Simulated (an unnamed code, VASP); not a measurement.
**Two plane-wave programs on Zn**

INCAR

```
SYSTEM = Zn
PREC     = Accurate       ! precision mode
ENCUT    = 400            ! plane-wave cutoff, eV
EDIFF    = 1E-6           ! SCF threshold, eV
ISMEAR   = 0              ! smearing method
SIGMA    = 0.1            ! smearing width, eV
LREAL    = .False.        ! projectors in reciprocal space
LASPH    = .True.         ! aspherical terms in the spheres
NELM     = 120            ! most SCF steps
ALGO     = Normal         ! electronic algorithm
ISIF     = 2              ! what is computed and relaxed
LWAVE    = .False.        ! write WAVECAR
LCHARG   = .False.        ! write CHGCAR
GGA      = PE             ! functional
NBANDS   = 12             ! bands
GGA_COMPAT= .False.
```

The input KPOINTS:

```
Automatic mesh
0
Gamma
  8 8 6
  0 0 0
```

Contents of POSCAR:

```
Zn
1.0
    3.9543542500      0.0000000000      0.0000000000
    0.0000000000      3.9543542500      0.0000000000
    0.0000000000      0.0000000000      5.7191168900
Zn
1
Direct
    0.0000000000      0.0000000000      0.5000000000
```

Input for the unnamed code:

```yaml
crystal:
  lattice:
    - [3.95435425, 0.0, 0.0]
    - [0.0, 3.95435425, 0.0]
    - [0.0, 0.0, 5.71911689]
  atoms:
    - { symbol: Zn, position: [0.0, 0.0, 0.5] }
basis:
  ecutwfc: 420
  fft_grid_basis: typed
kpoints:
  mp_grid: { grid: [8, 8, 6] }
hamiltonian:
  xc: pbe
scf:
  occupations: { method: gaussian, width: 0.1 }
output:
  forces: true
  stress: true
  eigenvalues: true
  bader: true
  write_density: true
  volumetric_format: npy
```

Alike in both runs: task single point; functional PBE; k mesh 8 × 8 × 6; occupations gaussian, width 0.1 eV; no spin polarisation.

|  | VASP | unnamed code |
| --- | --- | --- |
| version | VASP 6.6.1 | unnamed code |
| potentials or method | VASP PAW PBE potentials, release 64 (Zn), cutoff 400 eV | scalar-relativistic, plane waves, PAW |
| valence electrons in the cell | 12 | 12 |

```tsv
	VASP	unnamed code	unnamed code less VASP
gap on the k mesh at the Fermi level (eV)	1.82	1.82	-0.001
```

With one functional, cell and mesh, what is left measures potentials, basis and numerics.

Cost of the runs:

- unnamed code: 4.1 s of wall time on 1 thread of an Arm Neoverse V2, started by `dft run input.yaml --threads 1 --pin off --max-ram 2560MiB --backend cpu --events-out ev --progress --plain --runs-dir out`.

Each run was timed once on a shared host, so it is rough. A time includes anything else that the run computed. The unnamed code was a development build. These times show the scale of the cost.
